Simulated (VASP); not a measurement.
# CoO (I4/mmm) in VASP: notebook

CoO is run at these levels: PBE; tasks: single point.

Everything below comes from runs of VASP 6.6.1. Logs are shortened: lines on timing, memory, paths and dates and some standing lists are left out, and cuts for length are marked.

### 1 The cell of the first run

The structure is tetragonal, space group I4/mmm (No. 139). Conventional cell: a = 3.016 Å, b = 3.016 Å, c = 4.214 Å, α = 90.00°, β = 90.00°, γ = 90.00°. Within 2.8 Å of Co (site symmetry 4/mmm) lie 6 O at 2.11 to 2.13 Å. Within 2.8 Å of O (site symmetry 4/mmm) lie 6 Co at 2.11 to 2.13 Å.

### 2 Single point, PBE, collinear spin, ferromagnetic start

INCAR reads:

```
  PREC = Accurate
  ENCUT = 600
  EDIFF = 1E-6
  ISMEAR = -1
  SIGMA = 0.02
  LREAL = F
  LASPH = T
  NELM = 200
  ALGO = Normal
  ISIF = 2
  LWAVE = F
  LCHARG = T
  ISPIN = 2
  MAGMOM = 0.63 -0.01
  LORBIT = 11
  NUPDOWN = 0.6
  LMAXMIX = 4
  GGA = PE
  LELF = T
  LVHAR = T
  NBANDS = 18
  GGA_COMPAT = F
```

KPOINTS reads:

```
Automatic mesh
0
Gamma
  6 6 6
```

POSCAR reads:

```
CoO
1.0
   -1.5080000000      1.5080000000      2.1072480000
    1.5080000000     -1.5080000000      2.1072480000
    1.5080000000      1.5080000000     -2.1072480000
Co O
1 1
Direct
    0.0000000000      0.0000000000      0.0000000000
    0.5000000000      0.5000000000      0.0000000000
```

Potentials or basis: VASP PAW PBE potentials, release 64 (Co, O).

Run with:

```console
cat potpaw_PBE.64/Co/POTCAR potpaw_PBE.64/O/POTCAR > POTCAR
mpirun -np 1 vasp_std > vasp.out
```

OUTCAR:

```text
PREC = Accurate
   ENCUT = 600
   EDIFF = 1E-6
   ISMEAR = -1
   LREAL = F
   LASPH = T
   NELM = 200
   ISIF = 2
   ISPIN = 2
   LORBIT = 11
   NUPDOWN = 0.6
   GGA = PE

 ion  position               nearest neighbor table
   1  0.000  0.000  0.000-   2 2.11   2 2.11   2 2.13   2 2.13   2 2.13   2 2.13
   2  0.500  0.500  0.000-   1 2.11   1 2.11   1 2.13   1 2.13   1 2.13   1 2.13

  LATTYP: Found a body centered tetragonal cell.
 ALAT       =     3.0160000000
 C/A-ratio  =     1.3973793103

  Lattice vectors:

 A1 = (  -1.5080000000,   1.5080000000,   2.1072480000)
 A2 = (   1.5080000000,  -1.5080000000,   2.1072480000)
 A3 = (   1.5080000000,   1.5080000000,  -2.1072480000)

Analysis of symmetry for initial positions (statically):
=====================================================================
 Subroutine PRICEL returns:
 Original cell was already a primitive cell.

 Routine SETGRP: Setting up the symmetry group for a
 body centered tetragonal supercell.

 Subroutine GETGRP returns: Found 16 space group operations
 (whereof 16 operations were pure point group operations)
 out of a pool of 16 trial point group operations.

The static configuration has the point symmetry D_4h.

Analysis of symmetry for dynamics (positions and initial velocities):
=====================================================================
 Subroutine PRICEL returns:
 Original cell was already a primitive cell.

 Routine SETGRP: Setting up the symmetry group for a
 body centered tetragonal supercell.

 Subroutine GETGRP returns: Found 16 space group operations
 (whereof 16 operations were pure point group operations)
 out of a pool of 16 trial point group operations.

The dynamic configuration has the point symmetry D_4h.

Analysis of structural, dynamic, and magnetic symmetry:
=====================================================================
 Subroutine PRICEL returns:
 Original cell was already a primitive cell.

 Routine SETGRP: Setting up the symmetry group for a
 body centered tetragonal supercell.

 Subroutine GETGRP returns: Found 16 space group operations
 (whereof 16 operations were pure point group operations)
 out of a pool of 16 trial point group operations.

The overall configuration has the point symmetry D_4h.

 Subroutine INISYM returns: Found 16 space group operations
 (whereof 16 operations are pure point group operations),
 and found     1 'primitive' translations

----------------------------------------------------------------------------------------

                                     Primitive cell

  volume of cell :      19.1681

  direct lattice vectors                    reciprocal lattice vectors
    -1.508000000  1.508000000  2.107248000     0.000000000  0.331564987  0.237276296
     1.508000000 -1.508000000  2.107248000     0.331564987  0.000000000  0.237276296
     1.508000000  1.508000000 -2.107248000     0.331564987  0.331564987  0.000000000

  length of vectors
     2.998103089  2.998103089  2.998103089     0.407719733  0.407719733  0.468903701

  position of ions in fractional coordinates (direct lattice)
     0.000000000  0.000000000  0.000000000
     0.500000000  0.500000000  0.000000000

  ion indices of the primitive-cell ions
   primitive index   ion index
                 1           1
                 2           2

----------------------------------------------------------------------------------------

 KPOINTS: Automatic mesh

Automatic generation of k-mesh.
 Grid dimensions read from file:
 generate k-points for:    6    6    6

 Generating k-lattice:

  Cartesian coordinates                     Fractional coordinates (reciprocal lattice)
     0.000000000  0.055260831  0.039546049     0.166666667  0.000000000 -0.000000000
     0.055260831  0.000000000  0.039546049     0.000000000  0.166666667 -0.000000000
     0.055260831  0.055260831  0.000000000     0.000000000  0.000000000  0.166666667

  Length of vectors
     0.067953289  0.067953289  0.078150617

  Shift w.r.t. Gamma in fractional coordinates (k-lattice)
     0.000000000  0.000000000  0.000000000

 Subroutine IBZKPT returns following result:
 ===========================================

 Found     30 irreducible k-points:

 Following reciprocal coordinates:
            Coordinates               Weight
  0.000000  0.000000  0.000000      1.000000
  0.166667  0.000000  0.000000      8.000000
  0.333333 -0.000000  0.000000      8.000000
  0.500000  0.000000 -0.000000      4.000000
  0.166667  0.166667  0.000000      8.000000
  0.333333  0.166667  0.000000     16.000000
[... 16 lines left out ...]
 -0.333333 -0.333333  0.166667      8.000000
 -0.166667 -0.333333  0.166667      8.000000
 [... further k-points ...]
   k-points           NKPTS =     30   k-points in BZ     NKDIM =     30   number of bands    NBANDS=     18
   number of dos      NEDOS =    301   number of ions     NIONS =      2
   total plane-waves  NPLWV =  13824
   dimension x,y,z NGX =    24 NGY =   24 NGZ =   24
   dimension x,y,z NGXF=    48 NGYF=   48 NGZF=   48
   ions per type =               1   1
   NGX,Y,Z   is equivalent  to a cutoff of  13.31, 13.31, 13.31 a.u.
   NGXF,Y,Z  is equivalent  to a cutoff of  26.62, 26.62, 26.62 a.u.
 SYSTEM =  unknown system
   PREC   = accura    normal or accurate (medium, high low for compatibility)
   ISTART =      0    job   : 0-new  1-cont  2-samecut
   ICHARG =      2    charge: 1-file 2-atom 10-const
   ISPIN  =      2    spin polarized calculation?
   LNONCOLLINEAR =      F non collinear calculations
   LSORBIT =      F    spin-orbit coupling
   LASPH  =      T    aspherical Exc in radial PAW
   ENCUT  =  600.0 eV  44.10 Ry    6.64 a.u.   5.99  5.99  5.99*2*pi/ulx,y,z
   NELM   =    200;   NELMIN=  2; NELMDL= -5     # of ELM steps
   EDIFF  = 0.1E-05   stopping-criterion for ELM
   LREAL  =      F    real-space projection
   EDIFFG = 0.1E-04   stopping-criterion for IOM
   NSW    =      0    number of steps for IOM
   IBRION =     -1    ionic relax: 0-MD 1-quasi-New 2-CG
   NFREE  =      0    steps in history (QN), initial steepest desc. (CG)
   ISIF   =      2    stress and relaxation
   ISYM   =      2    0-nonsym 1-usesym 2-fastsym
   POTIM  = 0.5000    time-step for ionic-motion
   TEBEG  =    0.0;   TEEND  =   0.0 temperature during run
   PSTRESS=    0.0 pullay stress
   NELECT =      15.0000    total number of electrons
   NUPDOWN=       0.6000    fix difference up-down
   EMIN   =  10.00;   EMAX   =-10.00  energy-range for DOS
   EFERMI =   0.00;   METHOD = LEGACY
   ISMEAR =    -1;   SIGMA  =   0.02  broadening in eV -4-tet -1-fermi 0-gaus
   EFERMI_NEDOS =   21; number of points for ismear=-14 and -15
   IALGO  =     38    algorithm
   IMIX   =      4    mixing-type and parameters
     AMIX     =   0.40;   BMIX     =  1.00
     AMIX_MAG =   1.60;   BMIX_MAG =  1.00
  volume/ion in A,a.u.               =       9.58        64.68
  Fermi-wavevector in a.u.,A,eV,Ry     =   1.508618  2.850874 30.965864  2.275927
  Thomas-Fermi vector in A             =   2.619048
   LORBIT       =     11    0 simple, 1 ext, 2 COOP (PROOUT), +10 PAW based schemes
   GGA     = PE    functional components
   LHFCALC =     F    Hartree Fock is set to
   AEXX    =    0.0000 exact exchange contribution
   IVDW    =     0    specifies the selected vdW correction
   LEPSILON=     F    determine dielectric tensor
   LRPA    =     F    only Hartree local field effects (RPA)
 spin polarized calculation
  energy-cutoff  :      600.00
  volume of cell :       19.17
 maximum number of plane-waves:       650
   NGX = 11   NGY = 11   NGZ = 11

 number of electron      15.0000006 magnetization       0.6000081

 Free energy of the ion-electron system (eV)
  ---------------------------------------------------
  ext. energy  EPLUGINS =         0.00000000
  ---------------------------------------------------
  free energy    TOTEN  =       -12.67006152 eV

  energy without entropy =      -12.66233185  energy(sigma->0) =      -12.66619669

 E-fermi :   8.1770     XC(G=0): -12.4647

 val. band max:        8.1176397418   @ k =  -0.1667  -0.1667   0.1667
 cond. band min:       7.5477728193   @ k =  -0.3333   0.1667  -0.0000
 fundamental gap:     -0.5698669225
 Fermi energy:         7.5388571382

 spin component 1

 k-point     1 :       0.0000    0.0000    0.0000
  band No.  band energies     occupation
      1     -12.5125      1.00000
      2       4.5162      1.00000
      3       4.5549      1.00000
      4       4.5549      1.00000
      5       6.1877      1.00000
      6       6.2418      1.00000
[... 10 lines left out ...]
     17      30.3871      0.00000
     18      33.0824      0.00000

 k-point     2 :       0.1667    0.0000    0.0000
  band No.  band energies     occupation
      1     -12.2442      1.00000
      2       2.8980      1.00000
      3       3.6415      1.00000
      4       3.6601      1.00000
      5       6.4651      1.00000
      6       6.4995      1.00000
[... 10 lines left out ...]
     17      33.1321      0.00000
     18      36.3412      0.00000

 k-point     3 :       0.3333   -0.0000    0.0000
  band No.  band energies     occupation
      1     -11.6472      1.00000
      2       0.7518      1.00000
      3       2.6725      1.00000
      4       2.6928      1.00000
      5       6.9057      1.00000
      6       6.9193      1.00000
[... 412 lines left out ...]
 k-point    23 :      -0.3333   -0.3333    0.1667
  band No.  band energies     occupation
      1     -11.3782      1.00000
      2       0.8621      1.00000
      3       2.5570      1.00000
      4       2.5639      1.00000
      5       6.4712      1.00000
      6       6.8900      1.00000
[... 10 lines left out ...]
     17      36.8139      0.00000
     18      38.5196      0.00000

 k-point    24 :      -0.1667   -0.3333    0.1667
  band No.  band energies     occupation
      1     -11.7083      1.00000
      2       1.1499      1.00000
      3       2.8992      1.00000
      4       3.1941      1.00000
      5       6.2234      1.00000
      6       6.8458      1.00000
[... 10 lines left out ...]
     17      36.8405      0.00000
     18      37.6637      0.00000

 [... further k-points ...]

 spin component 2

 k-point     1 :       0.0000    0.0000    0.0000
  band No.  band energies     occupation
      1     -12.5413      1.00000
      2       4.4756      1.00000
      3       4.5134      1.00000
      4       4.5134      1.00000
      5       6.5412      1.00000
      6       6.5413      1.00000
[... 10 lines left out ...]
     17      30.6089      0.00000
     18      33.4083      0.00000

 k-point     2 :       0.1667    0.0000    0.0000
  band No.  band energies     occupation
      1     -12.2758      1.00000
      2       2.9030      1.00000
      3       3.8043      1.00000
      4       3.8327      1.00000
      5       6.8043      1.00000
      6       6.8142      1.00000
[... 10 lines left out ...]
     17      33.2635      0.00000
     18      36.6341      0.00000

 k-point     3 :       0.3333   -0.0000    0.0000
  band No.  band energies     occupation
      1     -11.6860      1.00000
      2       0.7786      1.00000
      3       2.9196      1.00000
      4       2.9522      1.00000
      5       7.2502      1.00000
      6       7.2621      1.00000
[... 412 lines left out ...]
 k-point    23 :      -0.3333   -0.3333    0.1667
  band No.  band energies     occupation
      1     -11.4148      1.00000
      2       0.9257      1.00000
      3       2.5673      1.00000
      4       2.7716      1.00000
      5       6.7047      1.00000
      6       7.6059      1.00000
[... 10 lines left out ...]
     17      36.9774      0.00000
     18      38.7372      0.00000

 k-point    24 :      -0.1667   -0.3333    0.1667
  band No.  band energies     occupation
      1     -11.7442      1.00000
      2       1.2323      1.00000
      3       3.0275      1.00000
      4       3.3190      1.00000
      5       6.4827      1.00000
      6       7.4731      1.00000
[... 10 lines left out ...]
     17      36.9601      0.00000
     18      37.8558      0.00000

 [... further k-points ...]

------------------------ aborting loop because EDIFF is reached ----------------------------------------

  FORCE on cell =-STRESS in cart. coord.  units (eV):
  Direction    XX          YY          ZZ          XY          YZ          ZX
  --------------------------------------------------------------------------------------
  -------------------------------------------------------------------------------------
  Total       -2.0174253     -2.0174253     -1.9299691      0.0000000      0.0000000     -0.0000000
  in kB     -168.6280089   -168.6280089   -161.3179199      0.0000000      0.0000000     -0.0000000
  external PRESSURE =    -166.1913126 kB  Pullay stress =       0.0000000 kB

 VOLUME and BASIS-vectors are now :
 -----------------------------------------------------------------------------
  energy-cutoff  :      600.00
  volume of cell :       19.17
      direct lattice vectors                 reciprocal lattice vectors
    -1.508000000  1.508000000  2.107248000     0.000000000  0.331564987  0.237276296
     1.508000000 -1.508000000  2.107248000     0.331564987  0.000000000  0.237276296
     1.508000000  1.508000000 -2.107248000     0.331564987  0.331564987  0.000000000

 POSITION                                       TOTAL-FORCE (eV/Angst)
 -----------------------------------------------------------------------------------
      0.00000      0.00000      0.00000        -0.000000      0.000000      0.000000
      0.00000      0.00000      2.10725         0.000000     -0.000000     -0.000000
 -----------------------------------------------------------------------------------
    total drift:                               -0.000000      0.000000      0.000000

  FREE ENERGIE OF THE ION-ELECTRON SYSTEM (eV)
  ---------------------------------------------------
  free  energy   TOTEN  =       -12.6700615236 eV

  energy  without entropy=      -12.6623318476  energy(sigma->0) =      -12.66619669

 total charge

# of ion       s       p       d       tot
------------------------------------------
    1        0.277   0.329   7.307   7.913
    2        1.557   3.366   0.000   4.923
--------------------------------------------------
tot          1.834   3.695   7.307  12.836

 magnetization (x)

# of ion       s       p       d       tot
------------------------------------------
    1        0.008   0.006   0.611   0.625
    2        0.013  -0.044   0.000  -0.032
--------------------------------------------------
tot          0.021  -0.038   0.611   0.593
```

Wall time 60 s (1 thread of Intel Xeon 8481C, shared host); peak memory 0.16 GiB.

Results:

```yaml
Free_energy: -12.6701 eV
Pressure: -16.6 GPa
Net_moment: 0.60 μB per cell
Site_moments: Co +0.62; O -0.03 μB
Valence_electrons_inside_the_program's_atomic_spheres: Co 7.91; O 4.92
```

Stress tensor (GPa, compression positive):
```
-16.86   0.00   0.00
  0.00 -16.86   0.00
  0.00   0.00 -16.13
```

Caveat: the k points lie up to 0.43 Å⁻¹ apart; the total moment is fixed, so each spin has its own Fermi level and the state may be an excited one; a cell with one magnetic atom can't hold antiferromagnetic order, which such compounds often take.

### 3 Single point, PBE, collinear spin, ferromagnetic start

INCAR reads:

```
SYSTEM = CoO
PREC = Accurate
ENCUT = 600
EDIFF = 1E-6
ISMEAR = -1
SIGMA = 0.02
LREAL = .False.
LASPH = .True.
NELM = 200
ALGO = Normal
ISIF = 2
LWAVE = .False.
LCHARG = .False.
ISPIN = 2
MAGMOM = 1.26 -0.02
LORBIT = 11
NUPDOWN = 1.2
LMAXMIX = 4
GGA = PE
NBANDS = 18
GGA_COMPAT = .False.
```

KPOINTS reads:

```
regular mesh
0
Gamma
  6 6 6
  0 0 0
```

POSCAR is that of step 2.

Potentials or basis: VASP PAW PBE potentials, release 64 (Co, O).

Run with:

```console
cat potpaw_PBE.64/Co/POTCAR potpaw_PBE.64/O/POTCAR > POTCAR
mpirun -np 1 vasp_std > vasp.out
```

It took 22 s on 1 thread of Intel Xeon 8481C, shared host; peak memory 0.16 GiB.

Results (log left out):

```
Free energy                                           : -12.8225 eV
Pressure                                              : -14.0 GPa
Net moment                                            : 1.20 μB per cell
Site moments                                          : Co +1.21; O -0.02 μB
Valence electrons inside the program's atomic spheres : Co 7.90; O 4.93
```

Stress tensor (GPa, compression positive):
```
-14.43   0.00   0.00
  0.00 -14.43   0.00
  0.00   0.00 -13.16
```

Caveat: the k points lie up to 0.43 Å⁻¹ apart; the total moment is fixed, so each spin has its own Fermi level and the state may be an excited one; a cell with one magnetic atom can't hold antiferromagnetic order, which such compounds often take.
